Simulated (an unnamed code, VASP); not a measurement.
## TiSi in VASP and in the unnamed code

```
CELL_PARAMETERS angstrom
1.80959 -2.09513 -0.00546
1.83089 2.11340 -0.00302
-0.00888 0.00219 3.77883
ATOMIC_POSITIONS crystal
Ti 0.49143 0.50299 0.98474
Si 0.96670 0.99251 0.49979
```

Change from the starting cell: kmesh displaced: [4, 4, 4] Gamma-centred.

Alike in both runs: task single point; functional PBEsol; k mesh 4 × 4 × 4; occupations gaussian, width 0.1 eV; no spin polarisation.

```csv
,VASP,unnamed code
version,VASP 6.6.1,unnamed code
potentials or method,"VASP PAW PBE potentials, release 64 (Ti_sv, Si), cutoff 520 eV","scalar-relativistic, plane waves, PAW"
valence electrons in the cell,16,16
```

```csv
,VASP,unnamed code,unnamed code less VASP
gap on the k mesh at the Fermi level (eV),none,none,-
pressure (GPa),-2.9,-2.9,-0.05
"traceless stress, the component that is largest in VASP (GPa)",-1.27,-1.28,-0.001
rms of the force components (eV/Å),0.300,0.299,-0.0017
```

VASP's potentials were made for PBE, not for PBEsol. Atom by atom the forces differ by 0.002 eV/Å (rms over components). A gap of «none» marks a metal or a gap that the smearing closes.

The k mesh is coarse, so the values compare programs but aren't converged.
